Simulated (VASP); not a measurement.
Write the native input for VASP 6.6.1 that does the following.

```
Task                   : single point
Functional             : PBE
Potentials or basis    : VASP PAW PBE potentials, release 64 (Al, N)
Cutoff                 : 520 eV
k mesh                 : 6 × 6 × 2
Occupations            : gaussian, width 0.2 eV
Spin                   : no spin polarisation
Dipole correction      : no
Further INCAR settings : ALGO = Normal; EDIFF = 1e-06; NBANDS = 32
```

The structure of Al2N3 lies in POSCAR:

```
Al2N3
1.0
    3.2552579979      0.0000000000      0.0000000000
   -1.6276289990      2.8191361221      0.0000000000
    0.0000000000      0.0000000000     14.6656801409
Al N
4 6
Direct
    0.6666666667      0.3333333333      0.4262871410
    0.3333333333      0.6666666667      0.2858401238
    0.3333333333      0.6666666667      0.5737128590
    0.6666666667      0.3333333333      0.7141598762
    0.0000000000      0.0000000000      0.9624357419
    0.0000000000      0.0000000000      0.0375642581
    0.3333333333      0.6666666667      0.4276769443
    0.6666666667      0.3333333333      0.2793619502
    0.6666666667      0.3333333333      0.5723230557
    0.3333333333      0.6666666667      0.7206380498
```

One way to write it, as run:

INCAR

```
ALGO = Normal
EDIFF = 1E-6
ENCUT = 520
GGA = PE
ISIF = 2
ISMEAR = 0
LASPH = True
LCHARG = True
LELF = True
LREAL = False
LVHAR = True
LWAVE = False
NBANDS = 32
NELM = 80
PREC = Accurate
SIGMA = 0.2
```

KPOINTS

```
k-points
0
Gamma
  6 6 2
```

Potentials or basis: VASP PAW PBE potentials, release 64 (Al, N).

The run is started by

```bash
$ cat potpaw_PBE.64/Al/POTCAR potpaw_PBE.64/N/POTCAR > POTCAR
$ mpirun -np 1 vasp_std > vasp.out
```

It gave:

```
Pressure               : 0.7 GPa
Largest force          : 1.770 eV/Å
Band gap on the k mesh : 1.84 eV (least direct gap 2.39 eV)
```

Caveat: the standard files for N, O and F lose accuracy on very short bonds; forces of over 1 eV/Å act on the atoms, so gaps and moduli don't describe the material at rest.

It took 37 s on 1 thread of Intel(R) Xeon(R) 6975P-C (Granite Rapids), with other jobs on the host, peak memory 0.25 GiB.
